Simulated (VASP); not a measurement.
# LiH4BrO2 (P-1) in VASP: electric field gradients with PBE

Aim: the electric field gradients of LiH4BrO2 with PBE.

All numbers are computed with VASP 6.6.1; they aren't measurements. Logs are shortened: lines on timing, memory, paths and dates and some standing lists are left out, and cuts for length are marked.

### 1 The cell of the first run

The typed cell holds 16 atoms: a = 5.370 Å, b = 6.481 Å, c = 6.490 Å, α = 63.69°, β = 82.04°, γ = 65.57°.

### 2 Electric field gradients, PBE (11.50 Å³/atom)

Contents of INCAR:

```
SYSTEM = LiH4BrO2
PREC     = Accurate       ! precision mode
ENCUT    = 520            ! plane-wave cutoff, eV
EDIFF    = 1E-8           ! SCF threshold, eV
ISMEAR   = -1             ! smearing method
SIGMA    = 0.02           ! smearing width, eV
LREAL    = Auto         
LASPH    = .True.         ! aspherical terms in the spheres
NELM     = 80             ! most SCF steps
ALGO     = Normal         ! electronic algorithm
ISIF     = 2              ! what is computed and relaxed
LWAVE    = .False.        ! write WAVECAR
LCHARG   = .False.        ! write CHGCAR
GGA      = PE             ! functional
LEFG     = .True.       
NBANDS   = 40             ! bands
```

Contents of KPOINTS:

```
regular mesh
0
Gamma
  5 4 4
  0 0 0
```

Contents of POSCAR:

```
LiH4BrO2
1.0
    5.3698461562      0.0000000000      0.0000000000
    2.6807995193      5.9007619470      0.0000000000
    0.8983380486      2.7510621240      5.8093547056
Li H Br O
2 8 2 4
Direct
    0.3064018713      0.3853483894      0.4803294589
    0.6935981287      0.6146516106      0.5196705411
    1.0312238502      0.8617992848      0.2778502226
   -0.0312238502      0.1382007152      0.7221497774
    0.7965058181      0.3466190687      0.2816488497
    0.2034941819      0.6533809313      0.7183511503
    0.5848582313      0.6153231198      0.1314196163
    0.4151417687      0.3846768802      0.8685803837
    0.9265350745      0.7656335212      0.1342911759
    0.0734649255      0.2343664788      0.8657088241
    0.2492718304      0.1235761328      0.2284765723
    0.7507281696      0.8764238672      0.7715234277
    0.9842710272      0.7213065247      0.2938519734
    0.0157289728      0.2786934753      0.7061480266
    0.6168213517      0.4780276124      0.2900084671
    0.3831786483      0.5219723876      0.7099915329
```

Potentials or basis: VASP PAW PBE potentials, release 64 (Li_sv, H, Br, O).

On the command line:

```sh
$ cat potpaw_PBE.64/Li_sv/POTCAR potpaw_PBE.64/H/POTCAR potpaw_PBE.64/Br/POTCAR potpaw_PBE.64/O/POTCAR > POTCAR
$ mpirun -np 1 vasp_std > vasp.out
```

OUTCAR:

```text
SYSTEM = LiH4BrO2
   PREC = Accurate
   ENCUT = 520
   EDIFF = 1E-8
   ISMEAR = -1
   LREAL = Auto
   LASPH = .True.
   NELM = 80
   ISIF = 2
   GGA = PE

 ion  position               nearest neighbor table
   1  0.306  0.385  0.480-  15 2.07  13 2.08  14 2.10  16 2.19
   2  0.694  0.615  0.520-  16 2.07  14 2.08  13 2.10  15 2.19
   3  0.031  0.862  0.278-  13 1.00
   4  0.969  0.138  0.722-  14 1.00
   5  0.797  0.347  0.282-  15 1.00
   6  0.203  0.653  0.718-  16 1.00
   7  0.585  0.615  0.131-  15 1.00
   8  0.415  0.385  0.869-  16 1.00
   9  0.927  0.766  0.134-  13 1.00
  10  0.073  0.234  0.866-  14 1.00
  11  0.249  0.124  0.228-
  12  0.751  0.876  0.772-
  13  0.984  0.721  0.294-   3 1.00   9 1.00   1 2.08   2 2.10
  14  0.016  0.279  0.706-   4 1.00  10 1.00   2 2.08   1 2.10
  15  0.617  0.478  0.290-   7 1.00   5 1.00   1 2.07   2 2.19
  16  0.383  0.522  0.710-   8 1.00   6 1.00   2 2.07   1 2.19

  LATTYP: Found a triclinic cell.
 ALAT       =     7.8301551493
 B/A-ratio  =     1.2436277571
 C/A-ratio  =     2.6716085062
 COS(alpha) =     0.0010039587
 COS(beta)  =     0.6538688988
 COS(gamma) =     0.7484108561

  Lattice vectors:

 A1 = (  -4.4715081076,   2.7510621240,   5.8093547056)
 A2 = (  -7.1523076269,  -3.1496998230,   5.8093547056)
 A3 = (   1.7884289796,  17.3036481420,  11.6187094112)

Analysis of symmetry for initial positions (statically):
=====================================================================
 Subroutine PRICEL returns:
 Original cell was already a primitive cell.

 Routine SETGRP: Setting up the symmetry group for a
 triclinic supercell.

 Subroutine GETGRP returns: Found  2 space group operations
 (whereof  2 operations were pure point group operations)
 out of a pool of  2 trial point group operations.

The static configuration has the point symmetry S_2 .

Analysis of symmetry for dynamics (positions and initial velocities):
=====================================================================
 Subroutine PRICEL returns:
 Original cell was already a primitive cell.

 Routine SETGRP: Setting up the symmetry group for a
 triclinic supercell.

 Subroutine GETGRP returns: Found  2 space group operations
 (whereof  2 operations were pure point group operations)
 out of a pool of  2 trial point group operations.

The dynamic configuration has the point symmetry S_2 .

 Subroutine INISYM returns: Found  2 space group operations
 (whereof  2 operations are pure point group operations),
 and found     1 'primitive' translations

----------------------------------------------------------------------------------------

                                     Primitive cell

  volume of cell :     184.0763

  direct lattice vectors                    reciprocal lattice vectors
     5.369846156  0.000000000  0.000000000     0.186225074 -0.084604682  0.011267976
     2.680799519  5.900761947  0.000000000     0.000000000  0.169469640 -0.080253579
     0.898338049  2.751062124  5.809354706     0.000000000  0.000000000  0.172136158

  length of vectors
     5.369846156  6.481178721  6.490297078     0.204852869  0.187511588  0.172136158

  position of ions in fractional coordinates (direct lattice)
     0.306401871  0.385348389  0.480329459
     0.693598129  0.614651611  0.519670541
     0.031223850  0.861799285  0.277850223
     0.968776150  0.138200715  0.722149777
     0.796505818  0.346619069  0.281648850
     0.203494182  0.653380931  0.718351150
[... 8 lines left out ...]
     0.616821352  0.478027612  0.290008467
     0.383178648  0.521972388  0.709991533

  ion indices of the primitive-cell ions
   primitive index   ion index
                 1           1
                 2           2
                 3           3
                 4           4
[... 84 lines left out ...]
   EDIFF  = 0.1E-07   stopping-criterion for ELM
   LREAL  =      T    real-space projection
   EDIFFG = 0.1E-06   stopping-criterion for IOM
   NSW    =      0    number of steps for IOM
   IBRION =     -1    ionic relax: 0-MD 1-quasi-New 2-CG
   NFREE  =      0    steps in history (QN), initial steepest desc. (CG)
   ISIF   =      2    stress and relaxation
   ISYM   =      2    0-nonsym 1-usesym 2-fastsym
   POTIM  = 0.5000    time-step for ionic-motion
   TEBEG  =    0.0;   TEEND  =   0.0 temperature during run
   PSTRESS=    0.0 pullay stress
   NELECT =      52.0000    total number of electrons
   NUPDOWN=      -1.0000    fix difference up-down
   EMIN   =  10.00;   EMAX   =-10.00  energy-range for DOS
   EFERMI =   0.00;   METHOD = LEGACY
   ISMEAR =    -1;   SIGMA  =   0.02  broadening in eV -4-tet -1-fermi 0-gaus
   EFERMI_NEDOS =   21; number of points for ismear=-14 and -15
   IALGO  =     38    algorithm
   IMIX   =      4    mixing-type and parameters
     AMIX     =   0.40;   BMIX     =  1.00
     AMIX_MAG =   1.60;   BMIX_MAG =  1.00
  volume/ion in A,a.u.               =      11.50        77.64
  Fermi-wavevector in a.u.,A,eV,Ry     =   1.074179  2.029904 15.699226  1.153861
  Thomas-Fermi vector in A             =   2.210000
   LORBIT       =      0    0 simple, 1 ext, 2 COOP (PROOUT), +10 PAW based schemes
   GGA     = PE    functional components
   LHFCALC =     F    Hartree Fock is set to
   AEXX    =    0.0000 exact exchange contribution
   IVDW    =     0    specifies the selected vdW correction
   LEPSILON=     F    determine dielectric tensor
   LRPA    =     F    only Hartree local field effects (RPA)
 non-spin polarized calculation
  energy-cutoff  :      520.00
  volume of cell :      184.08
 maximum number of plane-waves:      4975
   NGX = 19   NGY = 25   NGZ = 25

 number of electron      51.9999991 magnetization

 Free energy of the ion-electron system (eV)
  ---------------------------------------------------
  ext. energy  EPLUGINS =         0.00000000
  ---------------------------------------------------
  free energy    TOTEN  =       -72.98919696 eV

  energy without entropy =      -72.98919696  energy(sigma->0) =      -72.98919696

 E-fermi :  -0.8677     XC(G=0):  -7.9635

 val. band max:       -1.2769515769   @ k =   0.0000   0.0000   0.0000
 cond. band min:       3.0850246652   @ k =   0.0000   0.0000   0.0000
 fundamental gap:      4.3619762420
 Fermi energy:        -0.8677136212

 k-point     1 :       0.0000    0.0000    0.0000
  band No.  band energies     occupation
      1     -44.4642      2.00000
      2     -44.4565      2.00000
      3     -20.7827      2.00000
      4     -20.6243      2.00000
      5     -20.5097      2.00000
      6     -20.4810      2.00000
[... 973 lines left out ...]
     37       8.7779      0.00000
     38       9.2174      0.00000

 [... further k-points ...]

 [bands above 38 left out]

------------------------ aborting loop because EDIFF is reached ----------------------------------------

  FORCE on cell =-STRESS in cart. coord.  units (eV):
  Direction    XX          YY          ZZ          XY          YZ          ZX
  --------------------------------------------------------------------------------------
  -------------------------------------------------------------------------------------
  Total       -1.2663541     -0.9958621     -1.9512884     -0.2084466      0.1612066      0.1139674
  in kB      -11.0221901     -8.6678616    -16.9837742     -1.8142932      1.4031222      0.9919582
  external PRESSURE =     -12.2246086 kB  Pullay stress =       0.0000000 kB

 VOLUME and BASIS-vectors are now :
 -----------------------------------------------------------------------------
  energy-cutoff  :      520.00
  volume of cell :      184.08
      direct lattice vectors                 reciprocal lattice vectors
     5.369846156  0.000000000  0.000000000     0.186225074 -0.084604682  0.011267976
     2.680799519  5.900761947  0.000000000     0.000000000  0.169469640 -0.080253579
     0.898338049  2.751062124  5.809354706     0.000000000  0.000000000  0.172136158

 POSITION                                       TOTAL-FORCE (eV/Angst)
 -----------------------------------------------------------------------------------
      3.10987      3.59527      2.79040        -0.003324      0.052115     -0.007197
      5.83911      5.05656      3.01895         0.003324     -0.052115      0.007197
      2.72758      5.84966      1.61413        -0.262814     -0.346241      0.046593
      6.22140      2.80217      4.19522         0.262814      0.346241     -0.046593
      5.45935      2.82015      1.63620        -0.254250      0.345627      0.026036
      3.48964      5.83167      4.17316         0.254250     -0.345627     -0.026036
[... 8 lines left out ...]
      4.85426      3.61856      1.68476         0.290391     -0.161149     -0.412402
      4.09473      5.03327      4.12459        -0.290391      0.161149      0.412402
 -----------------------------------------------------------------------------------
    total drift:                               -0.000000     -0.000000     -0.000000

  FREE ENERGIE OF THE ION-ELECTRON SYSTEM (eV)
  ---------------------------------------------------
  free  energy   TOTEN  =       -72.9891969556 eV

  energy  without entropy=      -72.9891969555  energy(sigma->0) =      -72.98919696

 Electric field gradients (V/A^2)
---------------------------------------------------------------------
 ion       V_xx      V_yy      V_zz      V_xy      V_xz      V_yz
---------------------------------------------------------------------
   1      -0.411     0.614    -0.204     0.019     0.584     0.108
   2      -0.411     0.614    -0.204     0.019     0.584     0.108
   3       0.629    12.944   -13.573    23.794    -1.391    -3.081
   4       0.629    12.944   -13.573    23.794    -1.391    -3.081
   5      -0.466    14.221   -13.755   -23.072    -1.276     0.171
   6      -0.466    14.221   -13.755   -23.072    -1.276     0.171
[... 8 lines left out ...]
  15     -68.771    23.831    44.940   -95.186   -11.825   -69.242
  16     -68.771    23.831    44.940   -95.186   -11.825   -69.242
---------------------------------------------------------------------

 Electric field gradients after diagonalization (V/A^2)
 (convention: |V_zz| > |V_xx| > |V_yy|)
----------------------------------------------------------------------
 ion       V_xx      V_yy      V_zz     asymmetry (V_yy - V_xx)/ V_zz
----------------------------------------------------------------------
   1       0.641     0.260    -0.902       0.422
   2       0.641     0.260    -0.902       0.422
   3     -17.941   -13.664    31.604       0.135
   4     -17.941   -13.664    31.604       0.135
   5     -17.563   -13.545    31.108       0.129
   6     -17.563   -13.545    31.108       0.129
[... 8 lines left out ...]
  15     123.006    17.903  -140.909       0.746
  16     123.006    17.903  -140.909       0.746
----------------------------------------------------------------------

           NMR quadrupolar parameters

 Cq : quadrupolar parameter    Cq=e*Q*V_zz/h
 eta: asymmetry parameters     (V_yy - V_xx)/ V_zz
 Q  : nuclear electric quadrupole moment in mb (millibarn)
----------------------------------------------------------------------
 ion       Cq(MHz)       eta       Q (mb)
----------------------------------------------------------------------
   1      -0.002       0.422       1.000
   2      -0.002       0.422       1.000
   3       0.076       0.135       1.000
   4       0.076       0.135       1.000
   5       0.075       0.129       1.000
   6       0.075       0.129       1.000
[... 8 lines left out ...]
  15      -0.341       0.746       1.000
  16      -0.341       0.746       1.000
----------------------------------------------------------------------
```

It took 4.6 min on 1 thread of Intel Xeon 6975P-C (Granite Rapids), shared host; peak memory 0.39 GiB.

Results:

```
Free energy                             : -72.9892 eV
Largest force                           : 0.530 eV/Å
Band gap on the k mesh                  : 4.36 eV
Largest electric field gradient by atom : Li -0.9; H +31.6, +31.1, +33.9, +31.5 (each value once); Br +35.1; O -138.8, -140.9 (each value once) V/Å²
```

Forces on the atoms (eV/Å):
```
Li  -0.003  0.052 -0.007
Li   0.003 -0.052  0.007
H   -0.263 -0.346  0.047
H    0.263  0.346 -0.047
H   -0.254  0.346  0.026
H    0.254 -0.346 -0.026
H   -0.015 -0.166  0.429
H    0.015  0.166 -0.429
H    0.140  0.073  0.406
H   -0.140 -0.073 -0.406
Br  -0.066  0.003 -0.037
Br   0.066 -0.003  0.037
O    0.117  0.245 -0.411
O   -0.117 -0.245  0.411
O    0.290 -0.161 -0.412
O   -0.290  0.161  0.412
```

Levels at points of the mesh, in eV from the valence-band top:
```
           k point  band 24  band 25  band 26  band 27  band 28  band 29
(0.00, 0.00, 0.00)    -0.37    -0.16     0.00     4.36     6.65     7.68
(0.00, 0.50, 0.00)    -0.44    -0.29    -0.08     5.85     6.42     7.36
(0.00, 0.00, 0.50)    -0.45    -0.28    -0.14     5.54     6.68     7.34
(0.00, 0.50, 0.50)    -0.38    -0.32    -0.09     5.84     6.54     7.24
```

Electric field gradients, principal values (V/Å²):
| atom | least | middle | greatest (by size) |
| --- | --- | --- | --- |
| 1 Li | 0.260 | 0.641 | -0.902 |
| 2 Li | 0.260 | 0.641 | -0.902 |
| 3 H | -13.664 | -17.941 | 31.604 |
| 4 H | -13.664 | -17.941 | 31.604 |
| 5 H | -13.545 | -17.563 | 31.108 |
| 6 H | -13.545 | -17.563 | 31.108 |
| 7 H | -15.058 | -18.803 | 33.860 |
| 8 H | -15.058 | -18.803 | 33.860 |
| 9 H | -13.623 | -17.904 | 31.527 |
| 10 H | -13.623 | -17.904 | 31.527 |
| 11 Br | -1.591 | -33.510 | 35.102 |
| 12 Br | -1.591 | -33.510 | 35.102 |
| 13 O | 17.032 | 121.784 | -138.816 |
| 14 O | 17.032 | 121.784 | -138.816 |
| 15 O | 17.903 | 123.006 | -140.909 |
| 16 O | 17.903 | 123.006 | -140.909 |

Caveat: the cutoff is under 1.25 times the usual one of these potentials, so pressure, stress and relaxed cells hold a basis-set (Pulay) error; without QUAD_EFG the Cq values of the log hold for a quadrupole moment of 1 mb, not for the nuclei.
